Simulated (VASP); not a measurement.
A run of VASP 6.6.1:

Contents of INCAR:

```
  PREC = Accurate
  ENCUT = 520
  EDIFF = 1E-7
  ISMEAR = -1
  SIGMA = 0.01
  LREAL = Auto
  LASPH = T
  NELM = 100
  ALGO = Normal
  ISIF = 2
  LWAVE = F
  LCHARG = T
  GGA = PE
  LELF = T
  LVHAR = T
  NBANDS = 90
  NELECT = 136.0
```

File KPOINTS:

```
Automatic mesh
0
Gamma
  2 2 2
  0.5 0.5 0.5
```

File POSCAR:

```
Al16GeN15
1.0
    6.2595139128      0.0000000578      0.0000000000
   -3.1297570064      5.4208980350      0.0000000000
    0.0000000000      0.0000000000     10.0348065929
Al N Ge
16 15 1
Direct
    0.3365027521      0.1606431354      0.2498647620
    0.1576777036      0.3393002229      0.5017066783
    0.3269940979      0.1716795798      0.7514965399
    0.1671305898      0.3290878017      1.0061098698
    0.3364607241      0.6612181353      0.2564040634
    0.1829766987      0.8630968617      0.5074027981
    0.3257239581      0.6612378937      0.7545608725
    0.1888844209      0.8396416378      0.9907154117
    0.8363957568      0.1613001479      0.2560916408
    0.6341182996      0.3136790511      0.5069630972
    0.8362980536      0.1714063071      0.7545667266
    0.6570963223      0.3081987098      0.9907381634
    0.8567686071      0.6405587273      0.1785798107
    0.6381140341      0.8583942578      0.5235822223
    0.8294804138      0.6692117650      0.7545975285
    0.6656259062      0.8301610467      0.9999482450
    0.3209805539      0.1759577913      0.4382821502
    0.1703811575      0.3274322960      0.1951893426
    0.3293212824      0.1676575280      0.9369820135
    0.1632666438      0.3338449987      0.6903915529
    0.3180332986      0.6769304233      0.4462086916
    0.1996498007      0.8360956430      0.1754324404
    0.3356413186      0.6577056653      0.9411128847
    0.1645977235      0.8347906399      0.6961865454
    0.8199053155      0.1780932411      0.4458487434
    0.6608746052      0.2977290935      0.1754648384
    0.8375565918      0.1600545454      0.9414736328
    0.6648684090      0.3346820455      0.6959891219
    0.6808341919      0.8178457179      0.2015964542
    0.8361069763      0.6606242887      0.9525198728
    0.6611175725      0.8360790317      0.7052094323
    0.8104311952      0.6867460871      0.4001553449
```

Potentials or basis: VASP PAW PBE potentials, release 64 (Al, N, Ge_d).

The run is started by

```console
$ cat potpaw_PBE.64/Al/POTCAR potpaw_PBE.64/N/POTCAR potpaw_PBE.64/Ge_d/POTCAR > POTCAR
$ mpirun -np 1 vasp_std > vasp.out
```

Hardware: 1 thread of Intel Xeon 8259CL, with other jobs on the host.

**Question.** How long does it take, and how much memory?

**Answer.** Wall time 30 min on 1 thread of Intel Xeon 8259CL, on a shared host, peak memory 0.57 GiB. Counts: scf iterations 20, k points 12.
